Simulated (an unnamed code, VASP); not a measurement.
**Sn: VASP beside the unnamed code**

INCAR

```
PREC = Accurate
ENCUT = 520
EDIFF = 1E-6
ISMEAR = 0
SIGMA = 0.15
LREAL = False
LASPH = True
NELM = 80
ALGO = Fast
ISIF = 2
LWAVE = False
LCHARG = False
GGA = PE
NBANDS = 21
```

Contents of KPOINTS:

```
regular mesh
0
Gamma
  12 12 12
```

File POSCAR:

```
Sn
1.0
    0.0000000000      3.2942840000      3.2456000000
    3.2456000000      0.0000000000      3.2456000000
    3.2456000000      3.2942840000      0.0000000000
Sn
2
Direct
    0.5000000000      0.5000000000      0.5000000000
    0.7500000000      0.7500000000      0.7500000000
```

Input for the unnamed code:

```yaml
crystal:
  lattice:
    - [0.0, 3.294284, 3.2456]
    - [3.2456, 0.0, 3.2456]
    - [3.2456, 3.294284, 0.0]
  atoms:
    - { symbol: Sn, position: [0.5, 0.5, 0.5] }
    - { symbol: Sn, position: [0.75, 0.75, 0.75] }
basis:
  ecutwfc: 420
kpoints:
  mp_grid: { grid: [12, 12, 12] }
hamiltonian:
  xc: pbe
scf:
  occupations: { method: gaussian, width: 0.15 }
output:
  forces: true
  stress: true
  eigenvalues: true
```

Change from the starting cell: strain +0.0150 x Voigt [0, 1, 0, 0, 0, 0], atoms carried along.

Alike in both runs: task single point; functional PBE; k mesh 12 × 12 × 12; occupations gaussian, width 0.15 eV; no spin polarisation.

|  | VASP | unnamed code |
| --- | --- | --- |
| version | VASP 6.6.1 | unnamed code |
| potentials or method | VASP PAW PBE potentials, release 64 (Sn_d) | scalar-relativistic, plane waves, PAW |
| plane-wave cutoff (eV) | 520 | 420 |
| valence electrons in the cell | 28 | 28 |

The unnamed code gave:

```
gap on the k mesh at the Fermi level (eV)                     : none
pressure (GPa)                                                : 2.5
traceless stress, the component that is largest in VASP (GPa) : -0.29
```

**Question.** What did VASP give for the same quantities?

**Answer.** gap on the k mesh at the Fermi level (eV): none; pressure (GPa): 2.4; traceless stress, the component that is largest in VASP (GPa): -0.29.

A gap of «none» marks a metal or a gap that the smearing closes. With one functional, cell and mesh, what is left measures potentials, basis and numerics.

Run times:

- unnamed code: 5.5 s of wall time on 1 thread of an Intel Xeon 6975P-C (Granite Rapids), started by `dft run input.yaml --threads 1 --pin off --max-ram 2560MiB --backend cpu --events-out ev --progress --plain --runs-dir out`.

Each run was timed once on a shared host, so it is rough. A time includes anything else that the run computed. The unnamed code was a development build. These times show the scale of the cost.
